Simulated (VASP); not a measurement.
A run of VASP 6.6.1 is set up as follows.

The input INCAR:

```
PREC = Accurate ; ENCUT = 520
EDIFF = 1E-6 ; ISMEAR = -1
SIGMA = 0.05 ; LREAL = Auto
LASPH = T ; NELM = 80
ALGO = Normal ; ISIF = 2
LWAVE = F ; LCHARG = T
GGA = PE ; LELF = T
LVHAR = T ; NBANDS = 90
```

KPOINTS

```
regular mesh
0
Gamma
  1 1 1
```

The input POSCAR:

```
K
1.0
   10.4600000000      0.0000000000      0.0000000000
    0.0000000000     10.4600000000      0.0000000000
    0.0000000000      0.0000000000     10.4600000000
K
17
Direct
   -0.0866539197     -0.0072275335     -0.1121988528
    0.5317112811      0.0789866157     -0.1268929254
   -0.1628489484      0.4429923518      0.0005449331
    0.1781835564     -0.0844550669      0.5709655832
    0.2693499044      0.1550860421      0.2877915870
    0.5257934990      0.3562045889      0.1723900574
    0.5584034417     -0.0096080306      0.5133460803
    0.9120076482      0.1387476099      0.3620172084
    0.1499235182      0.6200669216      0.3016539197
    0.2422466539      0.8683747610      0.0747705545
    0.2517782027      0.2581261950      0.7467973231
    0.4873040153      0.6141778203      0.4693212237
    0.8269311663      0.8626768642      0.2047227533
    0.7410229446      0.3602103250      0.6974378585
    0.0799043977      0.6229349904      0.7749330784
    0.5413862333      0.6973135755      0.9090535373
    0.8235659656      0.7682409178      0.6498661568
```

Potentials or basis: VASP PAW PBE potentials, release 64 (K_sv).

Command:

```sh
$ cat potpaw_PBE.64/K_sv/POTCAR > POTCAR
$ mpirun -np 1 vasp_gam > vasp.out
```

**Question.** Estimate the largest force.

**Answer.** 0.613 eV/Å.

**Question.** Estimate the pressure.

**Answer.** 1.0 GPa.

Forces on the atoms (eV/Å):
```
K    0.165  0.435  0.051
K    0.074 -0.015  0.257
K    0.323  0.009  0.463
K    0.099  0.005  0.024
K   -0.036  0.173  0.021
K    0.083  0.057 -0.028
K   -0.029  0.201 -0.193
K   -0.083  0.422  0.197
K   -0.247 -0.327  0.087
K    0.040  0.056 -0.145
K   -0.147  0.217 -0.057
K    0.040 -0.099  0.061
K   -0.260 -0.464 -0.021
K   -0.096 -0.133 -0.473
K    0.493 -0.300  0.207
K   -0.090 -0.192 -0.023
K   -0.329 -0.045 -0.428
```

Caveat: the k points lie up to 0.60 Å⁻¹ apart.

Timing: the PBE single point behind this (17 atoms in its input) needed 2.2 min of wall time on one MPI rank of Intel Xeon Platinum 8375C (Ice Lake). The host was shared, so the time is rough.
